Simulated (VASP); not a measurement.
A run of VASP 6.6.1 is set up as follows.

Contents of INCAR:

```
SYSTEM = GaBSb2
PREC = Accurate ; ENCUT = 500
EDIFF = 1E-6 ; ISMEAR = -1
SIGMA = 0.02 ; LREAL = .False.
LASPH = .True. ; NELM = 120
ALGO = Normal ; ISIF = 2
LWAVE = .False. ; LCHARG = .False.
GGA = PE ; NBANDS = 21
GGA_COMPAT = .False.
```

The input KPOINTS:

```
Automatic mesh
0
Gamma
  6 6 4
  0 0 0
```

Contents of POSCAR:

```
GaBSb2
1.0
    3.9942036189      0.0000000000      0.0000000000
    0.0000000000      3.9942036189      0.0000000000
    0.0000000000      0.0000000000      5.8003749963
B Sb Ga
1 2 1
Direct
    0.0000000000      0.0000000000      0.0000000000
    0.0000000000      0.5000000000      0.2172915758
    0.5000000000      0.0000000000      0.7827084242
    0.5000000000      0.5000000000      0.5000000000
```

Potentials or basis: VASP PAW PBE potentials, release 64 (B, Sb, Ga_d).

Launch:

```sh
$ cat potpaw_PBE.64/B/POTCAR potpaw_PBE.64/Sb/POTCAR potpaw_PBE.64/Ga_d/POTCAR > POTCAR
$ mpirun -np 1 vasp_std > vasp.out
```

Task: Predict the band gap on the k mesh.

Result: Zero (bands 13 and 14 overlap by 0.18 eV).

Task: Predict the largest force.

Result: 0.213 eV/Å.

Forces in eV/Å, atoms in the order of the input:
```
B    0.000  0.000  0.000
Sb   0.000  0.000 -0.213
Sb   0.000  0.000  0.213
Ga   0.000  0.000  0.000
```

Caveat: semilocal functionals underestimate gaps, and a narrow one can read as zero; spin-orbit coupling is left out, which moves the levels of the heavy elements.

Run time: the PBE single point behind this (4 atoms in its input) took 51 s of wall time on one MPI rank of Intel Xeon (Emerald Rapids). The host was shared, so the time is rough.
